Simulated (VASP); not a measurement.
Input of a VASP 6.6.1 run:

INCAR

```
SYSTEM = TaSBr
PREC     = Accurate       ! precision mode
ENCUT    = 500            ! plane-wave cutoff, eV
EDIFF    = 1E-6           ! SCF threshold, eV
ISMEAR   = 0              ! smearing method
SIGMA    = 0.1            ! smearing width, eV
LREAL    = .False.        ! projectors in reciprocal space
LASPH    = .True.         ! aspherical terms in the spheres
NELM     = 200            ! most SCF steps
ALGO     = Normal         ! electronic algorithm
ISIF     = 2              ! what is computed and relaxed
LWAVE    = .False.        ! write WAVECAR
LCHARG   = .False.        ! write CHGCAR
ISPIN    = 2              ! spin polarisation
MAGMOM   = 0.7 0 0.15     ! initial moments
LORBIT   = 11             ! projections on sites
LMAXMIX  = 4              ! l up to which the mixer works
GGA      = PE             ! functional
NBANDS   = 23             ! bands
GGA_COMPAT= .False.
```

The input KPOINTS:

```
Automatic mesh
0
Gamma
  14 14 8
  0 0 0
```

File POSCAR:

```
TaSBr
1.0
    3.4080351848      0.0000000000      0.0000000000
    0.0000000000      3.4080351848      0.0000000000
    0.0000000000      0.0000000000      6.2235504929
Ta S Br
1 1 1
Direct
    0.0000000000      0.0000000000      0.5000000000
    0.5000000000      0.5000000000      0.5000000000
    0.5000000000      0.5000000000      0.0000000000
```

Potentials or basis: VASP PAW PBE potentials, release 64 (Ta_pv, S, Br).

The run is started by

```bash
$ cat potpaw_PBE.64/Ta_pv/POTCAR potpaw_PBE.64/S/POTCAR potpaw_PBE.64/Br/POTCAR > POTCAR
$ mpirun -np 1 vasp_std > vasp.out
```

Problem. Estimate the site moments.

Solution. Ta +0.28; S -0.02; Br -0.07 μB.

Problem. Estimate the pressure.

Solution. 0.1 GPa.

Problem. What does it give for the net moment?

Solution. 0.31 μB per cell.

Stress tensor (GPa, compression positive):
```
 0.14  0.00  0.00
 0.00  0.14  0.00
 0.00  0.00 -0.01
```

Caveat: a moment this small can come from the mesh or the smearing; this functional lacks dispersion, which binds layers or chains, so the pressure and a relaxed spacing across them are unreliable.

The PBE single point behind this (3 atoms in its input) needed 13 min of wall time on one MPI rank of virtual AMD Turin. The host was shared with other jobs.
